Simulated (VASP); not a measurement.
# Hf9CrW6 (P1) in VASP: single point with PBEsol

Aim: the single point of Hf9CrW6 with PBEsol.

All numbers are computed with VASP 6.6.1; they aren't measurements. Logs are shortened: lines on timing, memory, paths and dates and some standing lists are left out, and cuts for length are marked.

## 1. The cell of the first run

The typed cell holds 16 atoms: a = 6.405 Å, b = 6.634 Å, c = 6.935 Å, α = 89.32°, β = 89.38°, γ = 89.64°.

## 2. Single point, PBEsol

Input file INCAR:

```
PREC     = Accurate       # precision mode
ENCUT    = 520            # plane-wave cutoff, eV
EDIFF    = 1E-6           # SCF threshold, eV
ISMEAR   = 0              # smearing method
SIGMA    = 0.1            # smearing width, eV
LREAL    = Auto         
LASPH    = True           # aspherical terms in the spheres
NELM     = 80             # most SCF steps
ALGO     = Fast           # electronic algorithm
ISIF     = 2              # what is computed and relaxed
LWAVE    = False          # write WAVECAR
LCHARG   = False          # write CHGCAR
GGA      = PS             # functional
NBANDS   = 107            # bands
```

Input file KPOINTS:

```
regular mesh
0
Gamma
  3 3 3
```

Input file POSCAR:

```
Hf9CrW6
1.0
    6.4045380000      0.0203940000      0.0360490000
    0.0203940000      6.6334930000      0.0404240000
    0.0360490000      0.0404240000      6.9352440000
Cr Hf W
1 9 6
Direct
    0.9979312259      0.5037466984      0.4592530130
    0.0077440472      0.9991922882      0.0088913796
    0.4991687493      0.9965054295      0.0191348711
    0.0041485172      0.5028973833      0.0238711547
    0.0034840237      0.9925190355      0.4790781851
    0.4977637536      0.5012235256      0.0131513887
    0.4956184888      0.9978473963      0.4943253631
    0.2347725220      0.2834544550      0.7171972340
    0.7635286091      0.2776886220      0.7273461945
    0.7682492539      0.7247140435      0.7217184275
    0.2452036858      0.2612346714      0.2802986870
    0.7515369533      0.2599172054      0.2615654280
    0.2470490912      0.7365078616      0.2689688842
    0.4953945930      0.5056520053      0.4872180857
    0.7501935908      0.7316963123      0.2801659553
    0.2458703385      0.7294815569      0.7521077377
```

Potentials or basis: VASP PAW PBE potentials, release 64 (Cr_pv, Hf_pv, W_sv).

The run is started by

```console
> cat potpaw_PBE.64/Cr_pv/POTCAR potpaw_PBE.64/Hf_pv/POTCAR potpaw_PBE.64/W_sv/POTCAR > POTCAR
> mpirun -np 1 vasp_std > vasp.out
```

OUTCAR:

```text
PREC = Accurate
   ENCUT = 520
   EDIFF = 1E-6
   ISMEAR = 0
   LREAL = Auto
   LASPH = True
   NELM = 80
   ISIF = 2
   GGA = PS

 ion  position               nearest neighbor table
   1  0.998  0.504  0.459-  15 2.51  13 2.57  11 2.57  12 2.67  10 2.76   8 2.76   9 2.80  16 3.01
                             4 3.02  14 3.19  14 3.22   5 3.25   5 3.39
   2  0.008  0.999  0.009-  13 2.93  16 2.95  12 2.95  11 3.01  15 3.05   9 3.10   8 3.11  10 3.13
                             3 3.15   3 3.26   5 3.26   4 3.29   4 3.34   5 3.68
   3  0.499  0.997  0.019-  13 2.91  12 2.94  15 2.98  11 3.00  16 3.06   2 3.15   9 3.21  10 3.23
                             2 3.26   6 3.29   8 3.29   7 3.30   6 3.35   7 3.64
   4  0.004  0.503  0.024-  12 2.80  13 2.80  11 2.84  15 2.84  16 2.85   8 2.97  10 2.97   9 3.00
                             1 3.02   6 3.16   6 3.24   2 3.29   2 3.34
   5  0.003  0.993  0.479-  11 2.72  13 2.72  15 2.77  12 2.82  10 2.86   8 2.97   9 2.98  16 3.00
                             7 3.16   1 3.25   7 3.25   2 3.26   1 3.39   2 3.68
   6  0.498  0.501  0.013-  12 2.85  13 2.85  16 2.85  11 2.91  15 2.92   9 3.00  10 3.03   8 3.05
                             4 3.16   4 3.24   3 3.29  14 3.29   3 3.35  14 3.65
   7  0.496  0.998  0.494-  11 2.79  15 2.82  13 2.85  12 2.87   8 2.96  10 2.96  16 2.97   9 3.03
                             5 3.16   5 3.25  14 3.27   3 3.30  14 3.37   3 3.64
   8  0.235  0.283  0.717-  14 2.72   1 2.76   7 2.96   4 2.97   5 2.97  16 2.97   9 3.02  11 3.04
                             6 3.05   2 3.11   3 3.29   9 3.39  16 3.68
   9  0.764  0.278  0.727-   1 2.80  14 2.82  10 2.97   5 2.98   6 3.00   4 3.00   8 3.02   7 3.03
                             2 3.10   3 3.21  12 3.24   8 3.39  10 3.67
  10  0.768  0.725  0.722-   1 2.76  14 2.82   5 2.86   7 2.96   9 2.97   4 2.97   6 3.03  15 3.07
                            16 3.07   2 3.13   3 3.23  16 3.35   9 3.67
  11  0.245  0.261  0.280-   1 2.57  14 2.72   5 2.72   7 2.79   4 2.84   6 2.91   3 3.00   2 3.01
                             8 3.04  13 3.15  12 3.17  12 3.24  13 3.48
  12  0.752  0.260  0.262-   1 2.67  14 2.79   4 2.80   5 2.82   6 2.85   7 2.87   3 2.94   2 2.95
                            15 3.13  11 3.17   9 3.24  11 3.24
  13  0.247  0.737  0.269-   1 2.57  14 2.67   5 2.72   4 2.80   6 2.85   7 2.85   3 2.91   2 2.93
                            11 3.15  15 3.18  15 3.22  16 3.35  11 3.48
  14  0.495  0.506  0.487-  15 2.63  13 2.67  11 2.72   8 2.72  12 2.79  10 2.82   9 2.82  16 2.85
                             1 3.19   1 3.22   7 3.27   6 3.29   7 3.37   6 3.65
  15  0.750  0.732  0.280-   1 2.51  14 2.63   5 2.77   7 2.82   4 2.84   6 2.92   3 2.98   2 3.05
                            10 3.07  12 3.13  13 3.18  13 3.22
  16  0.246  0.729  0.752-  14 2.85   4 2.85   6 2.85   2 2.95   7 2.97   8 2.97   5 3.00   1 3.01
                             3 3.06  10 3.07  10 3.35  13 3.35   8 3.68

  LATTYP: Found a triclinic cell.
 ALAT       =     9.4912478540
 B/A-ratio  =     0.6747976685
 C/A-ratio  =     1.0051130502
 COS(alpha) =     0.0035083203
 COS(beta)  =     0.5275386049
 COS(gamma) =     0.6827220549

  Lattice vectors:

 A1 = (  -6.4405870000,  -0.0608180000,  -6.9712930000)
 A2 = (  -6.4045380000,  -0.0203940000,  -0.0360490000)
 A3 = (  -0.0156550000,   6.5930690000,  -6.8948200000)

Analysis of symmetry for initial positions (statically):
=====================================================================
 Subroutine PRICEL returns:
 Original cell was already a primitive cell.

 Routine SETGRP: Setting up the symmetry group for a
 triclinic supercell.

 Subroutine GETGRP returns: Found  1 space group operations
 (whereof  1 operations were pure point group operations)
 out of a pool of  2 trial point group operations.

The static configuration has the point symmetry C_1 .

Analysis of symmetry for dynamics (positions and initial velocities):
=====================================================================
 Subroutine PRICEL returns:
 Original cell was already a primitive cell.

 Routine SETGRP: Setting up the symmetry group for a
 triclinic supercell.

 Subroutine GETGRP returns: Found  1 space group operations
 (whereof  1 operations were pure point group operations)
 out of a pool of  2 trial point group operations.

The dynamic configuration has the point symmetry C_1 .

 Subroutine INISYM returns: Found  1 space group operations
 (whereof  1 operations are pure point group operations),
 and found     1 'primitive' translations

----------------------------------------------------------------------------------------

                                     Primitive cell

  volume of cell :     294.6182

  direct lattice vectors                    reciprocal lattice vectors
     6.404538000  0.020394000  0.036049000     0.156145353 -0.000475124 -0.000808865
[... 65 lines left out ...]
 ===========================================

 Found     14 irreducible k-points:

 Following reciprocal coordinates:
            Coordinates               Weight
  0.000000  0.000000  0.000000      1.000000
  0.333333  0.000000  0.000000      2.000000
 -0.000000  0.333333 -0.000000      2.000000
  0.333333  0.333333  0.000000      2.000000
 -0.333333  0.333333 -0.000000      2.000000
  0.000000 -0.000000  0.333333      2.000000
  0.333333 -0.000000  0.333333      2.000000
 -0.333333 -0.000000  0.333333      2.000000
 -0.000000  0.333333  0.333333      2.000000
  0.333333  0.333333  0.333333      2.000000
 -0.333333  0.333333  0.333333      2.000000
 -0.000000 -0.333333  0.333333      2.000000
  0.333333 -0.333333  0.333333      2.000000
 -0.333333 -0.333333  0.333333      2.000000
   k-points           NKPTS =     14   k-points in BZ     NKDIM =     14   number of bands    NBANDS=    107
   number of dos      NEDOS =    301   number of ions     NIONS =     16
   total plane-waves  NPLWV = 129600
   dimension x,y,z NGX =    48 NGY =   50 NGZ =   54
   dimension x,y,z NGXF=    96 NGYF=  100 NGZF=  108
   ions per type =               1   9   6
   NGX,Y,Z   is equivalent  to a cutoff of  12.46, 12.53, 12.94 a.u.
   NGXF,Y,Z  is equivalent  to a cutoff of  24.92, 25.06, 25.89 a.u.
 SYSTEM =  unknown system
   PREC   = accura    normal or accurate (medium, high low for compatibility)
   ISTART =      0    job   : 0-new  1-cont  2-samecut
   ICHARG =      2    charge: 1-file 2-atom 10-const
   ISPIN  =      1    spin polarized calculation?
   LNONCOLLINEAR =      F non collinear calculations
   LSORBIT =      F    spin-orbit coupling
   LASPH  =      T    aspherical Exc in radial PAW
   ENCUT  =  520.0 eV  38.22 Ry    6.18 a.u.  11.91 12.33 12.90*2*pi/ulx,y,z
   NELM   =     80;   NELMIN=  2; NELMDL= -5     # of ELM steps
   EDIFF  = 0.1E-05   stopping-criterion for ELM
   LREAL  =      T    real-space projection
   EDIFFG = 0.1E-04   stopping-criterion for IOM
   NSW    =      0    number of steps for IOM
   IBRION =     -1    ionic relax: 0-MD 1-quasi-New 2-CG
   NFREE  =      0    steps in history (QN), initial steepest desc. (CG)
   ISIF   =      2    stress and relaxation
   ISYM   =      2    0-nonsym 1-usesym 2-fastsym
   POTIM  = 0.5000    time-step for ionic-motion
   TEBEG  =    0.0;   TEEND  =   0.0 temperature during run
   PSTRESS=    0.0 pullay stress
   NELECT =     186.0000    total number of electrons
   NUPDOWN=      -1.0000    fix difference up-down
   EMIN   =  10.00;   EMAX   =-10.00  energy-range for DOS
   EFERMI =   0.00;   METHOD = LEGACY
   ISMEAR =     0;   SIGMA  =   0.10  broadening in eV -4-tet -1-fermi 0-gaus
   EFERMI_NEDOS =   21; number of points for ismear=-14 and -15
   IALGO  =     68    algorithm
   IMIX   =      4    mixing-type and parameters
     AMIX     =   0.40;   BMIX     =  1.00
     AMIX_MAG =   1.60;   BMIX_MAG =  1.00
  volume/ion in A,a.u.               =      18.41       124.26
  Fermi-wavevector in a.u.,A,eV,Ry     =   1.404406  2.653942 26.835530  1.972356
  Thomas-Fermi vector in A             =   2.526971
   LORBIT       =      0    0 simple, 1 ext, 2 COOP (PROOUT), +10 PAW based schemes
   GGA     = PS    functional components
   LHFCALC =     F    Hartree Fock is set to
   AEXX    =    0.0000 exact exchange contribution
   IVDW    =     0    specifies the selected vdW correction
   LEPSILON=     F    determine dielectric tensor
   LRPA    =     F    only Hartree local field effects (RPA)
 non-spin polarized calculation
 RMM-DIIS sequential band-by-band and
 Gauss-broadening in eV      SIGMA  =   0.10
  energy-cutoff  :      520.00
  volume of cell :      294.62
 maximum number of plane-waves:      7963
   NGX = 23   NGY = 25   NGZ = 25

 number of electron     186.0000003 magnetization

 Free energy of the ion-electron system (eV)
  ---------------------------------------------------
  ext. energy  EPLUGINS =         0.00000000
  ---------------------------------------------------
  free energy    TOTEN  =      -185.08619434 eV

  energy without entropy =     -184.99726460  energy(sigma->0) =     -185.04172947

 E-fermi :   6.9093     XC(G=0): -12.4562

 val. band max:        6.9081371514   @ k =  -0.3333  -0.0000   0.3333
 cond. band min:       6.9105789232   @ k =   0.3333  -0.3333   0.3333
 fundamental gap:      0.0024417717
 Fermi energy:         6.9093212794

 k-point     1 :       0.0000    0.0000    0.0000
  band No.  band energies     occupation
      1     -66.4676      2.00000
      2     -66.4284      2.00000
      3     -66.4073      2.00000
      4     -66.3760      2.00000
      5     -66.3645      2.00000
      6     -66.3190      2.00000
[... 1501 lines left out ...]
    104       8.6908      0.00000
    105       8.8822      0.00000
 [bands above 105 left out]

------------------------ aborting loop because EDIFF is reached ----------------------------------------

  FORCE on cell =-STRESS in cart. coord.  units (eV):
  Direction    XX          YY          ZZ          XY          YZ          ZX
  --------------------------------------------------------------------------------------
  -------------------------------------------------------------------------------------
  Total        0.6837744     -2.0843622     -2.4171661      0.7121340     -0.9249466     -0.4740623
  in kB        3.7184669    -11.3350711    -13.1449080      3.8726904     -5.0299967     -2.5780213
  external PRESSURE =      -6.9205041 kB  Pullay stress =       0.0000000 kB

 VOLUME and BASIS-vectors are now :
 -----------------------------------------------------------------------------
  energy-cutoff  :      520.00
  volume of cell :      294.62
      direct lattice vectors                 reciprocal lattice vectors
     6.404538000  0.020394000  0.036049000     0.156145353 -0.000475124 -0.000808865
     0.020394000  6.633493000  0.040424000    -0.000475124  0.150756941 -0.000876259
     0.036049000  0.040424000  6.935244000    -0.000808865 -0.000876259  0.144200345

 POSITION                                       TOTAL-FORCE (eV/Angst)
 -----------------------------------------------------------------------------------
      6.41812      3.38052      3.24137         0.102872     -0.185063      0.409874
      0.07030      6.62865      0.10233        -0.158302     -0.053670      0.052790
      3.21796      6.62127      0.19098         0.015019     -0.075367     -0.020727
      0.03769      3.33702      0.18603        -0.213827     -0.028864     -0.075323
      0.05983      6.60331      3.36277        -0.142592      0.185398      0.573111
      3.19864      3.33555      0.12941         0.099944     -0.046682      0.006733
[... 8 lines left out ...]
      4.82967      4.88033      1.99964        -0.069028      0.074587     -0.624513
      1.61668      4.87443      5.25440         0.280970      0.444500     -0.410121
 -----------------------------------------------------------------------------------
    total drift:                               -0.001148     -0.002397     -0.002757

  FREE ENERGIE OF THE ION-ELECTRON SYSTEM (eV)
  ---------------------------------------------------
  free  energy   TOTEN  =      -185.0861943380 eV

  energy  without entropy=     -184.9972646014  energy(sigma->0) =     -185.04172947
```

Wall time 18 min (1 thread of Intel Xeon Platinum 8488C (Sapphire Rapids), shared host); peak memory 0.52 GiB.

What came out:

- Free energy: -185.0862 eV
- Pressure: -0.7 GPa
- Largest force: 0.675 eV/Å
- Band gap on the k mesh: zero (bands 93 and 94 overlap by 0.83 eV)

Forces in eV/Å, atoms in the order of the input:
```
Cr   0.103 -0.185  0.410
Hf  -0.158 -0.054  0.053
Hf   0.015 -0.075 -0.021
Hf  -0.214 -0.029 -0.075
Hf  -0.143  0.185  0.573
Hf   0.100 -0.047  0.007
Hf   0.105 -0.061  0.037
Hf  -0.064 -0.065  0.356
Hf  -0.196 -0.274  0.016
Hf  -0.027 -0.009  0.447
W    0.193  0.108 -0.637
W   -0.154  0.072  0.267
W    0.203  0.035 -0.199
W    0.024 -0.119 -0.197
W   -0.069  0.075 -0.625
W    0.281  0.445 -0.410
```

Levels at points of the mesh, in eV from the Fermi level:
| k point | band 89 | band 90 | band 91 | band 92 | band 93 | band 94 | band 95 | band 96 | band 97 | band 98 |
| --- | --- | --- | --- | --- | --- | --- | --- | --- | --- | --- |
| (0.00, 0.00, 0.00) | 0.09 | 0.19 | 0.30 | 0.39 | 0.53 | 0.70 | 0.76 | 0.85 | 1.00 | 1.15 |

Caveat: the PAW data sets were made with another functional, which shifts forces and pressure a little; spin-orbit coupling is left out, which moves the levels of the heavy elements; the run has no spin polarisation. Spin polarisation is off, so any magnetic state and its effect on volume and gap are missing.
